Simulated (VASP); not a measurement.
# Na2Ag (P6/mmm) in VASP: notebook, part 2 of 3

VASP 6.6.1. The steps go on from the part before.

## (4) Relaxation of cell and atoms, PBE

INCAR

```
SYSTEM = Na2Ag
  ALGO = Normal
  EDIFF = 1E-7
  EDIFFG = -0.04
  ENCUT = 600
  GGA = PE
  IBRION = 2
  ISIF = 3
  ISMEAR = 0
  LASPH = .TRUE.
  LCHARG = .FALSE.
  LREAL = .FALSE.
  LWAVE = .FALSE.
  NELM = 80
  NSW = 90
  PREC = Accurate
  SIGMA = 0.1
```

KPOINTS

```
k-points
0
G
  6 6 6
  0 0 0
```

POSCAR

```
Na2Ag
1.0
    4.8201845982      0.0000000000      0.0000000000
   -2.4100922991      4.1744023130      0.0000000000
    0.0000000000      0.0000000000      3.0641458005
Na Ag
2 1
Direct
    0.3333333333      0.6666666667      0.5000000000
    0.6666666667      0.3333333333      0.5000000000
    0.0000000000      0.0000000000      0.0000000000
```

Potentials or basis: VASP PAW PBE potentials, release 64 (Na_pv, Ag).

Started as:

```
$ cat potpaw_PBE.64/Na_pv/POTCAR potpaw_PBE.64/Ag/POTCAR > POTCAR
$ mpirun -np 1 vasp_std > vasp.out
```

OUTCAR:

```text
SYSTEM = Na2Ag
   EDIFF = 1E-7
   EDIFFG = -0.04
   ENCUT = 600
   GGA = PE
   IBRION = 2
   ISIF = 3
   ISMEAR = 0
   LASPH = .TRUE.
   LREAL = .FALSE.
   NELM = 80
   NSW = 90
   PREC = Accurate

 ion  position               nearest neighbor table
   1  0.333  0.667  0.500-   2 2.78   2 2.78   2 2.78   3 3.18   3 3.18   3 3.18   3 3.18   3 3.18
                             3 3.18
   2  0.667  0.333  0.500-   1 2.78   1 2.78   1 2.78   3 3.18   3 3.18   3 3.18   3 3.18   3 3.18
                             3 3.18
   3  0.000  0.000  0.000-   1 3.18   2 3.18   1 3.18   2 3.18   2 3.18   2 3.18   1 3.18   1 3.18
                             2 3.18   2 3.18   1 3.18   1 3.18

  LATTYP: Found a hexagonal cell.
 ALAT       =     4.8201845982
 C/A-ratio  =     0.6356905504

  Lattice vectors:

 A1 = (   4.8201845982,   0.0000000000,   0.0000000000)
 A2 = (  -2.4100922991,   4.1744023130,   0.0000000000)
 A3 = (   0.0000000000,   0.0000000000,   3.0641458005)

Analysis of symmetry for initial positions (statically):
=====================================================================
 Subroutine PRICEL returns:
 Original cell was already a primitive cell.

 Routine SETGRP: Setting up the symmetry group for a
 hexagonal supercell.

 Subroutine GETGRP returns: Found 24 space group operations
 (whereof 24 operations were pure point group operations)
 out of a pool of 24 trial point group operations.

The static configuration has the point symmetry D_6h.

Analysis of symmetry for dynamics (positions and initial velocities):
=====================================================================
 Subroutine PRICEL returns:
 Original cell was already a primitive cell.

 Routine SETGRP: Setting up the symmetry group for a
 hexagonal supercell.

 Subroutine GETGRP returns: Found 24 space group operations
 (whereof 24 operations were pure point group operations)
 out of a pool of 24 trial point group operations.

The dynamic configuration has the point symmetry D_6h.

[... 130 lines left out ...]
   LRPA    =     F    only Hartree local field effects (RPA)
 conjugate gradient relaxation of ions
 non-spin polarized calculation
 Gauss-broadening in eV      SIGMA  =   0.10
  energy-cutoff  :      600.00
  volume of cell :       61.65
 maximum number of plane-waves:      2089
 NGX is ok and might be reduce to    40

--------------------------------------- Ionic step        1  -------------------------------------------

 number of electron      25.0000005 magnetization

 Free energy of the ion-electron system (eV)
  ---------------------------------------------------
  ext. energy  EPLUGINS =         0.00000000
  ---------------------------------------------------
  free energy    TOTEN  =        -5.02147307 eV

  energy without entropy =       -5.01246266  energy(sigma->0) =       -5.01696786

------------------------ aborting loop because EDIFF is reached ----------------------------------------

  FORCE on cell =-STRESS in cart. coord.  units (eV):
  Direction    XX          YY          ZZ          XY          YZ          ZX
  --------------------------------------------------------------------------------------
  -------------------------------------------------------------------------------------
  Total        2.1433792      2.1433792      1.3805713      0.0000000      0.0000000      0.0000000
  in kB       55.6983323     55.6983323     35.8758350      0.0000000      0.0000000      0.0000000
  external PRESSURE =      49.0908332 kB  Pullay stress =       0.0000000 kB
[... 209 lines left out ...]
--------------------------------------- Ionic step        7  -------------------------------------------

 number of electron      25.0000014 magnetization

 Free energy of the ion-electron system (eV)
  ---------------------------------------------------
  ext. energy  EPLUGINS =         0.00000000
  ---------------------------------------------------
  free energy    TOTEN  =        -5.19223939 eV

  energy without entropy =       -5.18034063  energy(sigma->0) =       -5.18629001

 E-fermi :   2.8097     XC(G=0):  -8.4593

 val. band max:        2.7874174063   @ k =   0.3333   0.0000   0.5000
 cond. band min:       2.8404864088   @ k =   0.3333   0.1667   0.3333
 fundamental gap:      0.0530690025
 Fermi energy:         2.8097403963

 k-point     1 :       0.0000    0.0000    0.0000
  band No.  band energies     occupation
      1     -22.1213      2.00000
      2     -22.1213      2.00000
      3     -22.0344      2.00000
      4     -22.0257      2.00000
      5     -22.0257      2.00000
      6     -22.0142      2.00000
[... 433 lines left out ...]
      3     -22.1133      2.00000
      4     -22.0922      2.00000
      5     -22.0310      2.00000
      6     -22.0092      2.00000
[... 8 lines left out ...]
     15       6.7059      0.00000
     16       6.7330      0.00000

 [... further k-points ...]

------------------------ aborting loop because EDIFF is reached ----------------------------------------

  FORCE on cell =-STRESS in cart. coord.  units (eV):
  Direction    XX          YY          ZZ          XY          YZ          ZX
  --------------------------------------------------------------------------------------
  -------------------------------------------------------------------------------------
  Total        0.0241268      0.0241268     -0.0881995      0.0000000     -0.0000000      0.0000000
  in kB        0.5240740      0.5240740     -1.9158372      0.0000000     -0.0000000      0.0000000
  external PRESSURE =      -0.2892297 kB  Pullay stress =       0.0000000 kB
[... 18 lines left out ...]
  FREE ENERGIE OF THE ION-ELECTRON SYSTEM (eV)
  ---------------------------------------------------
  free  energy   TOTEN  =        -5.1922393935 eV

  energy  without entropy=       -5.1803406326  energy(sigma->0) =       -5.18629001

 reached required accuracy - stopping structural energy minimisation
```

OSZICAR:

```text
N       E                     dE             d eps       ncg     rms          rms(c)
[... 65 lines left out ...]
DAV:   1    -0.524595394389E+01   -0.57212E-01   -0.29798E+00   896   0.178E+01    0.152E+00
DAV:   2    -0.521058611729E+01    0.35368E-01   -0.42622E-02   944   0.211E+00    0.904E-01
DAV:   3    -0.519241428840E+01    0.18172E-01   -0.22909E-02   944   0.942E-01    0.172E-01
DAV:   4    -0.519228751737E+01    0.12677E-03   -0.59945E-04  1064   0.218E-01    0.126E-01
DAV:   5    -0.519224211713E+01    0.45400E-04   -0.15290E-04   944   0.114E-01    0.105E-02
DAV:   6    -0.519223923082E+01    0.28863E-05   -0.98192E-06   976   0.394E-02    0.585E-03
DAV:   7    -0.519223935111E+01   -0.12029E-06   -0.50472E-07  1048   0.995E-03    0.113E-03
DAV:   8    -0.519223939353E+01   -0.42419E-07   -0.58285E-08   456   0.417E-03
   7 F= -.51922394E+01 E0= -.51862900E+01  d E =-.571071E-02
```

Run time: 53 s. Hardware: 1 thread of Intel Xeon 6975P-C (Granite Rapids), shared host; peak memory 0.21 GiB.

Results:

```yaml
Free_energy: -5.1922 eV
Relaxed_volume: 24.59 Å³/atom
Relaxed_cell: a = 5.219 Å, b = 5.219 Å, c = 3.127 Å, α = 90.00°, β = 90.00°, γ = 120.00°
Space_group_after_relaxing_to_0.1_Å: P6/mmm (No. 191)
Energy_gained_by_relaxing: 56.9 meV/atom
Ionic_steps: 7
Pressure_after_relaxing: 0.0 GPa
Band_gap_on_the_k_mesh: zero (an odd number of electrons rules out a gap without spin polarisation)
```

Step by step:
```
step  energy change (eV)  largest force (eV/Å)  pressure (GPa)  volume (Å³)
   1              0.0000                0.0000            4.91        61.65
   2             -0.1257                0.0000            1.99        67.44
   3             -0.1634                0.0000            0.30        72.52
   4             -0.1650                0.0000           -0.04        73.82
   5             -0.1651                0.0000           -0.11        74.08
   6             -0.1673                0.0000           -0.08        74.01
   7             -0.1708                0.0000           -0.03        73.76
```

Final structure:
```
Na Ag
1.0
     5.21851    0.00000    0.00000
    -2.60925    4.51936    0.00000
     0.00000    0.00000    3.12748
Na Ag
2 1
Cartesian
  0.0000 3.0129 1.5637
  2.6093 1.5065 1.5637
  0.0000 0.0000 0.0000
```

Caveat: the volume moved by over 15 % at a fixed basis, so the end points are rough.

## (5) Single point, PBE

This run uses another cell than the first one, of 24.28 Å³/atom.

INCAR

```
ALGO = Fast
EDIFF = 1E-7
ENCUT = 520
GGA = PE
ISIF = 2
ISMEAR = 0
LASPH = True
LCHARG = True
LELF = True
LREAL = False
LVHAR = True
LWAVE = False
NBANDS = 20
NELM = 80
PREC = Accurate
SIGMA = 0.1
```

KPOINTS

```
k-points
0
Gamma
  12 12 14
```

POSCAR

```
Na2Ag
1.0
    5.2124214088      0.0000000000      0.0000000000
   -2.6062107044      4.5140893553      0.0000000000
    0.0000000000      0.0000000000      3.0961515590
Na Ag
2 1
Direct
    0.3333333333      0.6666666667      0.5000000000
    0.6666666667      0.3333333333      0.5000000000
    0.0000000000      0.0000000000      0.0000000000
```

Started as:

```
$ cat potpaw_PBE.64/Na_pv/POTCAR potpaw_PBE.64/Ag/POTCAR > POTCAR
$ mpirun -np 1 vasp_std > vasp.out
```

Wall time 2.2 min (1 thread of Intel Xeon 6975P-C (Granite Rapids), shared host); peak memory 0.33 GiB.

It converged, with:

| Item | Value |
| --- | --- |
| Free energy | -5.2661 eV |
| Pressure | 0.1 GPa |
| Band gap on the k mesh | zero (an odd number of electrons rules out a gap without spin polarisation) |

Levels at points of the mesh, in eV from the Fermi level:
| k point | band 10 | band 11 | band 12 | band 13 | band 14 | band 15 |
| --- | --- | --- | --- | --- | --- | --- |
| (0.00, 0.00, 0.00) | -4.35 | -3.77 | -3.77 | 1.99 | 1.99 | 3.69 |
| (0.50, 0.00, 0.00) | -3.78 | -3.77 | -3.23 | -2.24 | 0.71 | 2.25 |
| (0.00, 0.00, 0.50) | -4.18 | -3.86 | -0.39 | -0.37 | 5.55 | 5.55 |
| (0.50, 0.00, 0.50) | -4.12 | -3.69 | 0.82 | 0.95 | 1.06 | 3.37 |

[end of part 2 of 3]

The gap in the log of VASP goes by the Fermi energy; the results here count the filled bands.